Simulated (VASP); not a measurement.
# TiS2 in VASP: single point with PBE+D3(BJ)

Aim: the single point of TiS2 with PBE+D3(BJ).

Everything below comes from runs of VASP 6.6.1. Logs are shortened: lines on timing, memory, paths and dates and some standing lists are left out, and cuts for length are marked.

### Step 1. The cell of the first run

The cell holds a slab with vacuum, 3 atoms: a = 3.375 Å, b = 3.375 Å, c = 21.060 Å, α = 90.00°, β = 90.00°, γ = 120.00°.

### Step 2. Single point, PBE+D3(BJ)

File INCAR:

```
PREC = Accurate
ENCUT = 400
EDIFF = 1E-6
ISMEAR = 0
SIGMA = 0.04
LREAL = False
LASPH = True
NELM = 120
ALGO = Normal
ISIF = 2
LWAVE = False
LCHARG = False
LDIPOL = True
IDIPOL = 3
DIPOL = 0.5 0.5 0.424
GGA = PE
IVDW = 12
NBANDS = 19
GGA_COMPAT = False
NELMDL = -8
```

File KPOINTS:

```
Automatic mesh
0
Gamma
  12 12 1
```

File POSCAR:

```
TiS2
1.0
    3.3751401849      0.0000000000      0.0000000000
   -1.6875700924      2.9229571414      0.0000000000
    0.0000000000      0.0000000000     21.0600000000
S Ti
2 1
Direct
    0.3333333333      0.6666666667      0.3558544725
    0.6666666667      0.3333333333      0.4916129382
    0.0000000000      0.0000000000      0.4236026030
```

Potentials or basis: VASP PAW PBE potentials, release 64 (S, Ti_sv).

On the command line:

```
cat potpaw_PBE.64/S/POTCAR potpaw_PBE.64/Ti_sv/POTCAR > POTCAR
mpirun -np 1 vasp_std > vasp.out
```

OUTCAR:

```text
PREC = Accurate
   ENCUT = 400
   EDIFF = 1E-6
   ISMEAR = 0
   LREAL = False
   LASPH = True
   NELM = 120
   ISIF = 2
   GGA = PE
   IVDW = 12
   NELMDL = -8
 IVDW          = 12

 ion  position               nearest neighbor table
   1  0.333  0.667  0.356-   3 2.42   3 2.42   3 2.42
   2  0.667  0.333  0.492-   3 2.42   3 2.42   3 2.42
   3  0.000  0.000  0.424-   1 2.42   1 2.42   1 2.42   2 2.42   2 2.42   2 2.42

  LATTYP: Found a hexagonal cell.
 ALAT       =     3.3751401849
 C/A-ratio  =     6.2397408245

  Lattice vectors:

 A1 = (   3.3751401849,   0.0000000000,   0.0000000000)
 A2 = (  -1.6875700924,   2.9229571414,   0.0000000000)
 A3 = (   0.0000000000,   0.0000000000,  21.0600000000)

Analysis of symmetry for initial positions (statically):
=====================================================================
 Subroutine PRICEL returns:
 Original cell was already a primitive cell.

 Routine SETGRP: Setting up the symmetry group for a
 hexagonal supercell.

 Subroutine GETGRP returns: Found  6 space group operations
 (whereof  6 operations were pure point group operations)
 out of a pool of 24 trial point group operations.

The static configuration has the point symmetry C_3v.

Analysis of symmetry for dynamics (positions and initial velocities):
=====================================================================
 Subroutine PRICEL returns:
 Original cell was already a primitive cell.

 Routine SETGRP: Setting up the symmetry group for a
 hexagonal supercell.

 Subroutine GETGRP returns: Found  6 space group operations
 (whereof  6 operations were pure point group operations)
 out of a pool of 24 trial point group operations.

The dynamic configuration has the point symmetry C_3v.

 Subroutine INISYM returns: Found  6 space group operations
 (whereof  6 operations are pure point group operations),
 and found     1 'primitive' translations

----------------------------------------------------------------------------------------

                                     Primitive cell

  volume of cell :     207.7651

  direct lattice vectors                    reciprocal lattice vectors
     3.375140185  0.000000000  0.000000000     0.296283990  0.171059641  0.000000000
    -1.687570092  2.922957141  0.000000000     0.000000000  0.342119283  0.000000000
     0.000000000  0.000000000 21.060000000     0.000000000  0.000000000  0.047483381

  length of vectors
     3.375140185  3.375140185 21.060000000     0.342119282  0.342119283  0.047483381

  position of ions in fractional coordinates (direct lattice)
     0.333333333  0.666666667  0.355854472
     0.666666667  0.333333333  0.491612938
     0.000000000  0.000000000  0.423602603

  ion indices of the primitive-cell ions
   primitive index   ion index
                 1           1
                 2           2
                 3           3

----------------------------------------------------------------------------------------

 KPOINTS: Automatic mesh

Automatic generation of k-mesh.
 Grid dimensions read from file:
 generate k-points for:   12   12    1

 Generating k-lattice:

  Cartesian coordinates                     Fractional coordinates (reciprocal lattice)
     0.024690332  0.014254970  0.000000000     0.083333333  0.000000000  0.000000000
     0.000000000  0.028509940  0.000000000     0.000000000  0.083333333  0.000000000
     0.000000000  0.000000000  0.047483381     0.000000000  0.000000000  1.000000000

  Length of vectors
     0.028509940  0.028509940  0.047483381

  Shift w.r.t. Gamma in fractional coordinates (k-lattice)
     0.000000000  0.000000000  0.000000000

 Subroutine IBZKPT returns following result:
 ===========================================

 Found     19 irreducible k-points:

 Following reciprocal coordinates:
            Coordinates               Weight
  0.000000  0.000000  0.000000      1.000000
  0.083333  0.000000  0.000000      6.000000
  0.166667  0.000000  0.000000      6.000000
  0.250000  0.000000  0.000000      6.000000
  0.333333  0.000000  0.000000      6.000000
  0.416667 -0.000000  0.000000      6.000000
[... 11 lines left out ...]
  0.333333  0.250000  0.000000     12.000000
  0.333333  0.333333  0.000000      2.000000
   k-points           NKPTS =     19   k-points in BZ     NKDIM =     19   number of bands    NBANDS=     19
   number of dos      NEDOS =    301   number of ions     NIONS =      3
   total plane-waves  NPLWV =  80640
   dimension x,y,z NGX =    24 NGY =   24 NGZ =  140
   dimension x,y,z NGXF=    48 NGYF=   48 NGZF=  280
   ions per type =               2   1
   NGX,Y,Z   is equivalent  to a cutoff of  11.82, 11.82, 11.05 a.u.
   NGXF,Y,Z  is equivalent  to a cutoff of  23.64, 23.64, 22.10 a.u.
 SYSTEM =  unknown system
   PREC   = accura    normal or accurate (medium, high low for compatibility)
   ISTART =      0    job   : 0-new  1-cont  2-samecut
   ICHARG =      2    charge: 1-file 2-atom 10-const
   ISPIN  =      1    spin polarized calculation?
   LNONCOLLINEAR =      F non collinear calculations
   LSORBIT =      F    spin-orbit coupling
   LASPH  =      T    aspherical Exc in radial PAW
   ENCUT  =  400.0 eV  29.40 Ry    5.42 a.u.   5.50  5.50 34.34*2*pi/ulx,y,z
   NELM   =    120;   NELMIN=  2; NELMDL= -8     # of ELM steps
   EDIFF  = 0.1E-05   stopping-criterion for ELM
   LREAL  =      F    real-space projection
   EDIFFG = 0.1E-04   stopping-criterion for IOM
   NSW    =      0    number of steps for IOM
   IBRION =     -1    ionic relax: 0-MD 1-quasi-New 2-CG
   NFREE  =      0    steps in history (QN), initial steepest desc. (CG)
   ISIF   =      2    stress and relaxation
   ISYM   =      2    0-nonsym 1-usesym 2-fastsym
   POTIM  = 0.5000    time-step for ionic-motion
   TEBEG  =    0.0;   TEEND  =   0.0 temperature during run
   PSTRESS=    0.0 pullay stress
   NELECT =      24.0000    total number of electrons
   NUPDOWN=      -1.0000    fix difference up-down
   EMIN   =  10.00;   EMAX   =-10.00  energy-range for DOS
   EFERMI =   0.00;   METHOD = LEGACY
   ISMEAR =     0;   SIGMA  =   0.04  broadening in eV -4-tet -1-fermi 0-gaus
   EFERMI_NEDOS =   21; number of points for ismear=-14 and -15
   IALGO  =     38    algorithm
   IMIX   =      4    mixing-type and parameters
     AMIX     =   0.40;   BMIX     =  1.00
     AMIX_MAG =   1.60;   BMIX_MAG =  1.00
  volume/ion in A,a.u.               =      69.26       467.36
  Fermi-wavevector in a.u.,A,eV,Ry     =   0.797299  1.506676  8.649022  0.635685
  Thomas-Fermi vector in A             =   1.903989
   LORBIT       =      0    0 simple, 1 ext, 2 COOP (PROOUT), +10 PAW based schemes
   GGA     = PE    functional components
   LHFCALC =     F    Hartree Fock is set to
   AEXX    =    0.0000 exact exchange contribution
   IVDW    =    12    specifies the selected vdW correction
   LEPSILON=     F    determine dielectric tensor
   LRPA    =     F    only Hartree local field effects (RPA)
 non-spin polarized calculation
 Gauss-broadening in eV      SIGMA  =   0.04
  energy-cutoff  :      400.00
  volume of cell :      207.77
 maximum number of plane-waves:      3837
 NGX is ok and might be reduce to    24
   NGX = 11   NGY = 11   NGZ = 69

 dipolmoment           0.000000      0.000000     -0.000001 electrons x Angstroem

 number of electron      24.0000008 magnetization

 dipolmoment           0.000000      0.000000      0.000791 electrons x Angstroem

 Free energy of the ion-electron system (eV)
  ---------------------------------------------------
  ext. energy  EPLUGINS =         0.00000000
  ---------------------------------------------------
  free energy    TOTEN  =       -19.94241914 eV

  energy without entropy =      -19.94163129  energy(sigma->0) =      -19.94202521

 E-fermi :  -2.6227     XC(G=0):  -3.2572

 val. band max:       -2.6251062193   @ k =   0.5000   0.0000   0.0000
 cond. band min:      -2.5779767845   @ k =   0.4167  -0.0000   0.0000
 fundamental gap:      0.0471294348
 Fermi energy:        -2.6226705280

 k-point     1 :       0.0000    0.0000    0.0000
  band No.  band energies     occupation
      1     -60.2903      2.00000
      2     -36.5284      2.00000
      3     -36.4740      2.00000
      4     -36.4740      2.00000
      5     -16.2694      2.00000
      6     -15.0629      2.00000
[... 11 lines left out ...]
     18       2.5389      0.00000
     19       2.7784      0.00000

 k-point     2 :       0.0833    0.0000    0.0000
  band No.  band energies     occupation
      1     -60.2894      2.00000
      2     -36.5265      2.00000
      3     -36.4836      2.00000
      4     -36.4762      2.00000
      5     -16.1861      2.00000
      6     -15.0340      2.00000
[... 11 lines left out ...]
     18       2.6880      0.00000
     19       2.9039      0.00000

 k-point     3 :       0.1667    0.0000    0.0000
  band No.  band energies     occupation
      1     -60.2868      2.00000
      2     -36.5214      2.00000
      3     -36.5099      2.00000
      4     -36.4821      2.00000
      5     -15.9478      2.00000
      6     -14.9535      2.00000
[... 11 lines left out ...]
     18       3.0750      0.00000
     19       3.2624      0.00000

 k-point     4 :       0.2500    0.0000    0.0000
  band No.  band energies     occupation
      1     -60.2832      2.00000
      2     -36.5458      2.00000
      3     -36.5140      2.00000
      4     -36.4903      2.00000
      5     -15.5923      2.00000
      6     -14.8385      2.00000
[... 297 lines left out ...]
     18       4.7882      0.00000
     19       5.0329      0.00000

 k-point    18 :       0.3333    0.2500    0.0000
  band No.  band energies     occupation
      1     -60.2750      2.00000
      2     -36.5903      2.00000
      3     -36.5490      2.00000
      4     -36.4971      2.00000
      5     -14.5765      2.00000
      6     -14.5211      2.00000
[... 11 lines left out ...]
     18       4.9372      0.00000
     19       5.1860      0.00000

 k-point    19 :       0.3333    0.3333    0.0000
  band No.  band energies     occupation
      1     -60.2747      2.00000
      2     -36.5727      2.00000
      3     -36.5725      2.00000
      4     -36.4962      2.00000
      5     -14.5148      2.00000
      6     -14.4978      2.00000
[... 11 lines left out ...]
     18       5.0092      0.00000
     19       5.6449      0.00000

------------------------ aborting loop because EDIFF is reached ----------------------------------------

 vacuum level on the upper side and lower side of the slab       (xc-potential included)        -0.170        -0.185

 Edisp (eV)   -0.83076

 E8    (eV) :    -0.3612

  FORCE on cell =-STRESS in cart. coord.  units (eV):
  Direction    XX          YY          ZZ          XY          YZ          ZX
  --------------------------------------------------------------------------------------
  -------------------------------------------------------------------------------------
  Total      -0.19395    -0.19395    -0.04816    -0.00000     0.00000    -0.00000
  in kB      -1.49565    -1.49565    -0.37139    -0.00000     0.00000    -0.00000
  external pressure =       -1.12 kB  Pullay stress =        0.00 kB

 VOLUME and BASIS-vectors are now :
 -----------------------------------------------------------------------------
  energy-cutoff  :      400.00
  volume of cell :      207.77
      direct lattice vectors                 reciprocal lattice vectors
     3.375140185  0.000000000  0.000000000     0.296283990  0.171059641  0.000000000
    -1.687570092  2.922957141  0.000000000     0.000000000  0.342119283  0.000000000
     0.000000000  0.000000000 21.060000000     0.000000000  0.000000000  0.047483381

 POSITION                                       TOTAL-FORCE (eV/Angst)
 -----------------------------------------------------------------------------------
     -0.00000      1.94864      7.49430         0.000000      0.000000     -0.039622
      1.68757      0.97432     10.35337        -0.000000      0.000000     -0.000959
      0.00000      0.00000      8.92107         0.000000      0.000000      0.040581
 -----------------------------------------------------------------------------------
    total drift:                                0.000000      0.000000     -0.000320

  FREE ENERGIE OF THE ION-ELECTRON SYSTEM (eV)
  ---------------------------------------------------
  free  energy   TOTEN  =       -20.7731790739 eV

  energy  without entropy=      -20.7723912174  energy(sigma->0) =      -20.77278515

 vacuum level on the upper side and lower side of the slab         2.943         2.928
```

Run time: 50 s. Hardware: 1 thread of Intel Xeon 8481C, shared host; peak memory 0.29 GiB.

Results:

- Free energy: -20.7732 eV
- Largest force: 0.041 eV/Å
- Band gap on the k mesh: zero (bands 12 and 13 overlap by 0.06 eV)
- Dispersion energy per atom: -0.277 eV

Forces in eV/Å, atoms in the order of the input:
```
S    0.000  0.000 -0.040
S    0.000  0.000 -0.001
Ti   0.000  0.000  0.041
```

The gap in the log of VASP goes by the Fermi energy; the results here count the filled bands.